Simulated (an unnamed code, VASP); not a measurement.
Lu in VASP and in the unnamed code

```xyz
2
Lattice="3.5331 0.0000 0.0000 -1.7666 3.0598 0.0000 0.0000 0.0000 5.6035" Properties=species:S:1:pos:R:3 pbc="T T T"
Lu    0.0000    2.0399    1.4009
Lu    1.7666    1.0199    4.2026
```

Change from the starting cell: volume scaled by 1.02.

Alike in both runs: task single point; functional PBEsol; k mesh 13 × 13 × 8; occupations fermi-dirac, width 0.03 eV; no spin polarisation.

```csv
,VASP,unnamed code
version,VASP 6.6.1,unnamed code
potentials or method,"VASP PAW PBE potentials, release 64 (Lu), cutoff 520 eV","all-electron LAPW, scalar-relativistic"
```

|  | VASP | unnamed code | unnamed code less VASP |
| --- | --- | --- | --- |
| pressure (GPa) | -4.0 | -4.1 | -0.13 |
| traceless stress, the component that is largest in VASP (GPa) | -0.73 | -0.73 | -0.003 |

VASP's potentials were made for PBE, not for PBEsol. The unnamed code ran all-electron here, and VASP with PAW potentials.

Neither program's run includes spin-orbit coupling.

Run times:

- unnamed code: 82 s of wall time on 1 thread of an Arm Neoverse N1, started by `dft run input.yaml --threads 1 --pin off --max-ram 3072MiB --backend cpu --events-out ev --progress --plain --runs-dir out`.

Each run was timed once on a shared host, so it is rough. A run may also have computed things that aren't shown. The unnamed code was a development build.
